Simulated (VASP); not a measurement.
# HfGe: single point with PBE

HfGe:

```xyz
2
Lattice="3.2197 0.0000 0.0000 0.0000 3.2197 0.0000 0.0000 0.0000 4.1084" Properties=species:S:1:pos:R:3 pbc="T T T"
Hf    1.6173    1.6301    0.0639
Ge    0.0365    0.0373    0.0258
```

This cell differs from its parent crystal: atoms moved at random.

| Item | Value |
| --- | --- |
| Program | VASP 6.6.1 |
| Task | single point |
| Functional | PBE |
| Potentials or basis | VASP PAW PBE potentials, release 64 (Hf_pv, Ge_d) |
| Cutoff | 520 eV |
| k mesh | 8 × 8 × 7 |
| Occupations | fermi-dirac, width 0.05 eV |
| Spin | no spin polarisation |
| Dipole correction | no |
| Further INCAR settings | ALGO = Normal; EDIFF = 1e-07; NBANDS = 19 |

```json
{"Pressure": "61.3 GPa", "Largest force": "1.427 eV/Å", "Band gap on the k mesh": "zero (band 12 reaches 7.15 eV, above the bottom of band 13 at 3.96 eV)"}
```

Forces on the atoms (eV/Å):
```
Hf   1.177  0.693  0.415
Ge  -1.177 -0.693 -0.415
```

Stress tensor (GPa, compression positive):
```
92.69  0.31  0.17
 0.31 92.84  0.10
 0.17  0.10 -1.66
```

Levels at points of the mesh, in eV from the Fermi level:
```csv
k point,band 9,band 10,band 11,band 12,band 13,band 14,band 15,band 16
"(0.00, 0.00, 0.00)",-10.85,-1.54,-1.46,0.00,3.47,3.49,3.57,4.20
"(0.50, 0.00, 0.00)",-6.80,-5.57,-1.97,-1.94,-0.04,3.95,5.54,5.68
"(0.00, 0.50, 0.00)",-6.79,-5.57,-1.97,-1.94,-0.04,3.96,5.54,5.67
"(0.50, 0.50, 0.00)",-8.77,-0.48,-0.47,0.78,0.79,1.00,2.73,6.62
```

Run time: 48 s on 1 thread of Intel(R) Xeon(R) 6975P-C (Granite Rapids), with other jobs on the host, peak memory 0.3 GiB.

Caveat: the cell differs from its parent crystal (atoms moved at random); spin-orbit coupling is left out, which moves the levels of the heavy elements; forces of over 1 eV/Å act on the atoms, so gaps and moduli don't describe the material at rest.
